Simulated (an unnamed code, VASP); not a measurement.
SbPt: VASP beside the unnamed code

```xyz
4
Lattice="4.1771 0.0000 0.0000 -2.0886 3.6175 0.0000 0.0000 0.0000 5.5330" Properties=species:S:1:pos:R:3 pbc="T T T"
Sb    0.0000    2.4117    1.3832
Sb    2.0886    1.2058    4.1497
Pt    0.0000    0.0000    0.0000
Pt    0.0000    0.0000    2.7665
```

Alike in both runs: functional r2SCAN; k mesh 9 × 9 × 6; occupations fermi-dirac, width 0.1 eV; no spin polarisation.

The unnamed code relaxed the structure, and its values are those at the end. VASP's run is a single point on that final structure, the one shown.

|  | VASP | unnamed code |
| --- | --- | --- |
| version | VASP 6.6.1 | unnamed code |
| potentials or method | VASP PAW PBE potentials, release 64 (Sb, Pt), cutoff 520 eV | PAW plane waves |
| valence electrons in the cell | 30 | 66 |

VASP gave:

```
gap on the k mesh at the Fermi level (eV) : none
pressure (GPa)                            : -0.1
```

Problem. What did the unnamed code give for the same quantities?

Solution. gap on the k mesh at the Fermi level (eV): none; pressure (GPa): 0.0.

VASP's potentials were made for PBE, not for r2SCAN. A gap of «none» marks a metal or a gap that the smearing closes. VASP's potentials hold 30 valence electrons a cell and the unnamed code's 66, so a difference there can come from the potentials and not from the codes.

Spin-orbit coupling is off throughout.

Cost of the runs:

|  | VASP | unnamed code |
| --- | --- | --- |
| wall time | not given | 17 s |
| run on | 1 core | 2 threads |
| processor | Intel Xeon 6975P-C (Granite Rapids) | AMD EPYC 9R45 (Zen 5) |
| launch command | `mpirun -np 1 vasp_std > vasp.out` | `dft run input.yaml --threads 2 --pin off --max-ram 5632MiB --backend cpu --events-out ev --progress --plain --runs-dir out` |

Each time is that of a single run on a host shared with other jobs, which can slow it. The unnamed code's time covers its whole relaxation, of 5 steps. The unnamed code was a development build.
